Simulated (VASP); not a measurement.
# WSe2 (P6_3/mmc) in VASP: a series of runs, part 2 of 2

VASP 6.6.1.

### Step 3. Single point, PBE (biaxial strain in the a-b plane: +1.0 %)

File INCAR:

```
PREC     = Accurate       # precision mode
ENCUT    = 520            # plane-wave cutoff, eV
EDIFF    = 1E-7           # SCF threshold, eV
ISMEAR   = 0              # smearing method
SIGMA    = 0.02           # smearing width, eV
LREAL    = F              # projectors in reciprocal space
LASPH    = T              # aspherical terms in the spheres
NELM     = 100            # most SCF steps
ALGO     = Normal         # electronic algorithm
ISIF     = 2              # what is computed and relaxed
LWAVE    = F              # write WAVECAR
LCHARG   = F              # write CHGCAR
GGA      = PE             # functional
NBANDS   = 35             # bands
```

File KPOINTS:

```
Automatic mesh
0
Gamma
  12 12 2
```

File POSCAR:

```
WSe2
1.0
    3.3541965461      0.0000000000      0.0000000000
   -1.6770982730      2.9048194182      0.0000000000
    0.0000000000      0.0000000000     14.9535579759
W Se
2 4
Direct
    0.6666666667      0.3333333333      0.7500000000
    0.3333333333      0.6666666667      0.2500000000
    0.3333333333      0.6666666667      0.8615431190
    0.6666666667      0.3333333333      0.3615431190
    0.3333333333      0.6666666667      0.6384568810
    0.6666666667      0.3333333333      0.1384568810
```

Potentials or basis: VASP PAW PBE potentials, release 64 (W_sv, Se).

Run with:

```console
$ cat potpaw_PBE.64/W_sv/POTCAR potpaw_PBE.64/Se/POTCAR > POTCAR
$ mpirun -np 1 vasp_std > vasp.out
```

OUTCAR:

```text
PREC = Accurate
   ENCUT = 520
   EDIFF = 1E-7
   ISMEAR = 0
   LREAL = F
   LASPH = T
   NELM = 100
   ISIF = 2
   GGA = PE

 ion  position               nearest neighbor table
   1  0.667  0.333  0.750-   3 2.56   5 2.56   3 2.56   5 2.56   3 2.56   5 2.56
   2  0.333  0.667  0.250-   4 2.56   6 2.56   4 2.56   6 2.56   4 2.56   6 2.56
   3  0.333  0.667  0.862-   1 2.56   1 2.56   1 2.56
   4  0.667  0.333  0.362-   2 2.56   2 2.56   2 2.56
   5  0.333  0.667  0.638-   1 2.56   1 2.56   1 2.56
   6  0.667  0.333  0.138-   2 2.56   2 2.56   2 2.56

  LATTYP: Found a hexagonal cell.
 ALAT       =     3.3541965461
 C/A-ratio  =     4.4581639061

  Lattice vectors:

 A1 = (   3.3541965461,   0.0000000000,   0.0000000000)
 A2 = (  -1.6770982730,   2.9048194182,   0.0000000000)
 A3 = (   0.0000000000,   0.0000000000,  14.9535579759)

Analysis of symmetry for initial positions (statically):
=====================================================================
 Subroutine PRICEL returns:
 Original cell was already a primitive cell.

 Routine SETGRP: Setting up the symmetry group for a
 hexagonal supercell.

 Subroutine GETGRP returns: Found 24 space group operations
 (whereof 12 operations were pure point group operations)
 out of a pool of 24 trial point group operations.

The static configuration has the point symmetry D_3d.
 The point group associated with its full space group is D_6h.

Analysis of symmetry for dynamics (positions and initial velocities):
=====================================================================
 Subroutine PRICEL returns:
 Original cell was already a primitive cell.

 Routine SETGRP: Setting up the symmetry group for a
 hexagonal supercell.

 Subroutine GETGRP returns: Found 24 space group operations
 (whereof 12 operations were pure point group operations)
 out of a pool of 24 trial point group operations.

The dynamic configuration has the point symmetry D_3d.
 The point group associated with its full space group is D_6h.

 Subroutine INISYM returns: Found 24 space group operations
 (whereof 12 operations are pure point group operations),
 and found     1 'primitive' translations

----------------------------------------------------------------------------------------

                                     Primitive cell

  volume of cell :     145.6975

  direct lattice vectors                    reciprocal lattice vectors
     3.354196546  0.000000000  0.000000000     0.298133990  0.172127739  0.000000000
    -1.677098273  2.904819418  0.000000000     0.000000000  0.344255479  0.000000000
     0.000000000  0.000000000 14.953557976     0.000000000  0.000000000  0.066873717

  length of vectors
     3.354196546  3.354196546 14.953557976     0.344255479  0.344255479  0.066873717

  position of ions in fractional coordinates (direct lattice)
     0.666666667  0.333333333  0.750000000
     0.333333333  0.666666667  0.250000000
     0.333333333  0.666666667  0.861543119
     0.666666667  0.333333333  0.361543119
     0.333333333  0.666666667  0.638456881
     0.666666667  0.333333333  0.138456881

  ion indices of the primitive-cell ions
   primitive index   ion index
                 1           1
                 2           2
                 3           3
                 4           4
                 5           5
                 6           6

[... 31 lines left out ...]
  0.250000 -0.000000  0.000000      6.000000
  0.333333 -0.000000  0.000000      6.000000
  0.416667 -0.000000  0.000000      6.000000
[... 16 lines left out ...]
  0.250000 -0.000000  0.500000      6.000000
  0.333333 -0.000000  0.500000      6.000000
 [... further k-points ...]
   k-points           NKPTS =     38   k-points in BZ     NKDIM =     38   number of bands    NBANDS=     35
   number of dos      NEDOS =    301   number of ions     NIONS =      6
   total plane-waves  NPLWV =  87808
   dimension x,y,z NGX =    28 NGY =   28 NGZ =  112
   dimension x,y,z NGXF=    56 NGYF=   56 NGZF=  224
   ions per type =               2   4
   NGX,Y,Z   is equivalent  to a cutoff of  13.88, 13.88, 12.45 a.u.
   NGXF,Y,Z  is equivalent  to a cutoff of  27.76, 27.76, 24.90 a.u.
 SYSTEM =  unknown system
   PREC   = accura    normal or accurate (medium, high low for compatibility)
   ISTART =      0    job   : 0-new  1-cont  2-samecut
   ICHARG =      2    charge: 1-file 2-atom 10-const
   ISPIN  =      1    spin polarized calculation?
   LNONCOLLINEAR =      F non collinear calculations
   LSORBIT =      F    spin-orbit coupling
   LASPH  =      T    aspherical Exc in radial PAW
   ENCUT  =  520.0 eV  38.22 Ry    6.18 a.u.   6.24  6.24 27.80*2*pi/ulx,y,z
   NELM   =    100;   NELMIN=  2; NELMDL= -5     # of ELM steps
   EDIFF  = 0.1E-06   stopping-criterion for ELM
   LREAL  =      F    real-space projection
   EDIFFG = 0.1E-05   stopping-criterion for IOM
   NSW    =      0    number of steps for IOM
   IBRION =     -1    ionic relax: 0-MD 1-quasi-New 2-CG
   NFREE  =      0    steps in history (QN), initial steepest desc. (CG)
   ISIF   =      2    stress and relaxation
   ISYM   =      2    0-nonsym 1-usesym 2-fastsym
   POTIM  = 0.5000    time-step for ionic-motion
   TEBEG  =    0.0;   TEEND  =   0.0 temperature during run
   PSTRESS=    0.0 pullay stress
   NELECT =      52.0000    total number of electrons
   NUPDOWN=      -1.0000    fix difference up-down
   EMIN   =  10.00;   EMAX   =-10.00  energy-range for DOS
   EFERMI =   0.00;   METHOD = LEGACY
   ISMEAR =     0;   SIGMA  =   0.02  broadening in eV -4-tet -1-fermi 0-gaus
   EFERMI_NEDOS =   21; number of points for ismear=-14 and -15
   IALGO  =     38    algorithm
   IMIX   =      4    mixing-type and parameters
     AMIX     =   0.40;   BMIX     =  1.00
     AMIX_MAG =   1.60;   BMIX_MAG =  1.00
  volume/ion in A,a.u.               =      24.28       163.87
  Fermi-wavevector in a.u.,A,eV,Ry     =   1.161249  2.194442 18.347435  1.348498
  Thomas-Fermi vector in A             =   2.297823
   LORBIT       =      0    0 simple, 1 ext, 2 COOP (PROOUT), +10 PAW based schemes
   GGA     = PE    functional components
   LHFCALC =     F    Hartree Fock is set to
   AEXX    =    0.0000 exact exchange contribution
   IVDW    =     0    specifies the selected vdW correction
   LEPSILON=     F    determine dielectric tensor
   LRPA    =     F    only Hartree local field effects (RPA)
 non-spin polarized calculation
 Gauss-broadening in eV      SIGMA  =   0.02
  energy-cutoff  :      520.00
  volume of cell :      145.70
 maximum number of plane-waves:      3956
 NGX is ok and might be reduce to    28

 number of electron      51.9999995 magnetization

 Free energy of the ion-electron system (eV)
  ---------------------------------------------------
  ext. energy  EPLUGINS =         0.00000000
  ---------------------------------------------------
  free energy    TOTEN  =       -43.24183636 eV

  energy without entropy =      -43.24183636  energy(sigma->0) =      -43.24183636

 E-fermi :   4.4465     XC(G=0):  -9.5598

 val. band max:        4.1740263213   @ k =   0.0000   0.0000   0.0000
 cond. band min:       5.5530767325   @ k =   0.3333   0.3333   0.5000
 fundamental gap:      1.3790504112
 Fermi energy:         4.4465129250

 k-point     1 :       0.0000    0.0000    0.0000
  band No.  band energies     occupation
      1     -69.9867      2.00000
      2     -69.9867      2.00000
      3     -34.1836      2.00000
      4     -34.1836      2.00000
      5     -34.1111      2.00000
      6     -34.1111      2.00000
[... 901 lines left out ...]
     34       8.2155      0.00000
     35       9.9926      0.00000

 [... further k-points ...]

------------------------ aborting loop because EDIFF is reached ----------------------------------------

  FORCE on cell =-STRESS in cart. coord.  units (eV):
  Direction    XX          YY          ZZ          XY          YZ          ZX
  --------------------------------------------------------------------------------------
  -------------------------------------------------------------------------------------
  Total       -1.5517608     -1.5517608      0.0723408     -0.0000000      0.0000000      0.0000000
  in kB      -17.0640917    -17.0640917      0.7955024     -0.0000000      0.0000000      0.0000000
  external PRESSURE =     -11.1108937 kB  Pullay stress =       0.0000000 kB

 VOLUME and BASIS-vectors are now :
 -----------------------------------------------------------------------------
  energy-cutoff  :      520.00
  volume of cell :      145.70
      direct lattice vectors                 reciprocal lattice vectors
     3.354196546  0.000000000  0.000000000     0.298133990  0.172127739  0.000000000
    -1.677098273  2.904819418  0.000000000     0.000000000  0.344255479  0.000000000
     0.000000000  0.000000000 14.953557976     0.000000000  0.000000000  0.066873717

 POSITION                                       TOTAL-FORCE (eV/Angst)
 -----------------------------------------------------------------------------------
      1.67710      0.96827     11.21517        -0.000000      0.000000     -0.000000
     -0.00000      1.93655      3.73839         0.000000     -0.000000     -0.000000
     -0.00000      1.93655     12.88313        -0.000000     -0.000000      0.009614
      1.67710      0.96827      5.40636        -0.000000      0.000000      0.009614
     -0.00000      1.93655      9.54720         0.000000     -0.000000     -0.009614
      1.67710      0.96827      2.07042        -0.000000      0.000000     -0.009614
 -----------------------------------------------------------------------------------
    total drift:                               -0.000000      0.000000     -0.000000

  FREE ENERGIE OF THE ION-ELECTRON SYSTEM (eV)
  ---------------------------------------------------
  free  energy   TOTEN  =       -43.2418363604 eV

  energy  without entropy=      -43.2418363604  energy(sigma->0) =      -43.24183636
```

Wall time 7.5 min (1 thread of Oxide Virtual Turin-like, shared host); peak memory 0.34 GiB.

What came out:

- Free energy: -43.2418 eV
- Pressure: -1.1 GPa
- Largest force: 0.010 eV/Å
- Band gap on the k mesh: 1.38 eV (least direct gap 1.41 eV)

Forces on the atoms (eV/Å):
```
W    0.000  0.000  0.000
W    0.000  0.000  0.000
Se   0.000  0.000  0.010
Se   0.000  0.000  0.010
Se   0.000  0.000 -0.010
Se   0.000  0.000 -0.010
```

Caveat: the cell differs from its parent crystal (biaxial strain in the a-b plane: +1.0 %); spin-orbit coupling is left out, which moves the levels of the heavy elements; this functional lacks dispersion, which binds layers or chains, so the pressure and a relaxed spacing across them are unreliable.

### Step 4. Single point, PBE (biaxial strain in the a-b plane: +1.0 %, then relaxed in part)

File INCAR:

```
PREC = Accurate
ENCUT = 520
EDIFF = 1E-6
ISMEAR = 0
SIGMA = 0.02
LREAL = F
LASPH = T
NELM = 60
ALGO = Normal
ISIF = 2
LWAVE = F
LCHARG = F
GGA = PE
NBANDS = 35
```

File KPOINTS:

```
regular mesh
0
Gamma
  12 12 2
```

File POSCAR:

```
WSe2
1.0
    3.3541965461      0.0000000000      0.0000000000
   -1.6770982730      2.9048194182      0.0000000000
    0.0000000000      0.0000000000     15.1262649830
W Se
2 4
Direct
    0.6666666667      0.3333333333      0.7500000000
    0.3333333333      0.6666666667      0.2500000000
    0.3333333333      0.6666666667      0.8601436603
    0.6666666667      0.3333333333      0.3601436603
    0.3333333333      0.6666666667      0.6398563397
    0.6666666667      0.3333333333      0.1398563397
```

Run with:

```console
$ cat potpaw_PBE.64/W_sv/POTCAR potpaw_PBE.64/Se/POTCAR > POTCAR
$ mpirun -np 1 vasp_std > vasp.out
```

Wall time 5.8 min (1 thread of Oxide Virtual Turin-like, shared host); peak memory 0.34 GiB.

Results (log left out):

| Property | Result |
| --- | --- |
| Free energy | -43.2419 eV |
| Pressure | -1.0 GPa |
| Largest force | 0.043 eV/Å |
| Band gap on the k mesh | 1.39 eV (least direct gap 1.41 eV) |

Forces in eV/Å, atoms in the order of the input:
```
W    0.000  0.000  0.000
W    0.000  0.000  0.000
Se   0.000  0.000  0.043
Se   0.000  0.000  0.043
Se   0.000  0.000 -0.043
Se   0.000  0.000 -0.043
```

Stress tensor (GPa, compression positive):
```
-1.61  0.00  0.00
 0.00 -1.61  0.00
 0.00  0.00  0.29
```

Levels at points of the mesh, in eV from the valence-band top:
| k point | band 22 | band 23 | band 24 | band 25 | band 26 | band 27 | band 28 | band 29 | band 30 | band 31 |
| --- | --- | --- | --- | --- | --- | --- | --- | --- | --- | --- |
| (0.00, 0.00, 0.00) | -1.35 | -1.34 | -1.34 | -0.45 | 0.00 | 2.78 | 2.78 | 2.79 | 2.79 | 2.97 |
| (0.50, 0.00, 0.00) | -2.05 | -1.08 | -1.05 | -0.98 | -0.96 | 2.19 | 2.20 | 2.55 | 2.62 | 3.40 |
| (0.00, 0.00, 0.50) | -1.34 | -1.34 | -1.34 | -0.17 | -0.17 | 2.79 | 2.79 | 2.79 | 2.79 | 2.98 |
| (0.50, 0.00, 0.50) | -2.06 | -1.07 | -1.07 | -0.97 | -0.97 | 2.19 | 2.19 | 2.59 | 2.59 | 3.59 |

Caveat: the cell differs from its parent crystal (biaxial strain in the a-b plane: +1.0 %, then relaxed in part); spin-orbit coupling is left out, which moves the levels of the heavy elements; this functional lacks dispersion, which binds layers or chains, so the pressure and a relaxed spacing across them are unreliable.

### Step 5. The runs side by side

| cell | gap on the mesh (eV) | pressure (GPa) | largest force (eV/Å) |
| --- | --- | --- | --- |
| a = 3.288, b = 3.288, c = 15.356 Å, angles 90.0, 90.0, 120.0°, 6 atoms, atomic positions A | 1.42 | 1.5 | 0.05 |
| a = 3.354, b = 3.354, c = 14.954 Å, angles 90.0, 90.0, 120.0°, 6 atoms, atomic positions B | 1.38 | -1.1 | 0.01 |
| a = 3.354, b = 3.354, c = 15.126 Å, angles 90.0, 90.0, 120.0°, 6 atoms, atomic positions C | 1.39 | -1.0 | 0.04 |

Alike in all rows: task single point; level PBE; potentials or basis VASP PAW PBE potentials, release 64 (W_sv, Se); no spin polarisation; k mesh 12 × 12 × 2; cutoff (eV) 520; smearing gaussian 0.02 eV.

Caveats: spin-orbit coupling is left out, which moves the levels of the heavy elements; this functional lacks dispersion, which binds layers or chains, so the pressure and a relaxed spacing across them are unreliable.

Total energies depend on the potentials used, so only differences within one code and one set of settings carry meaning.
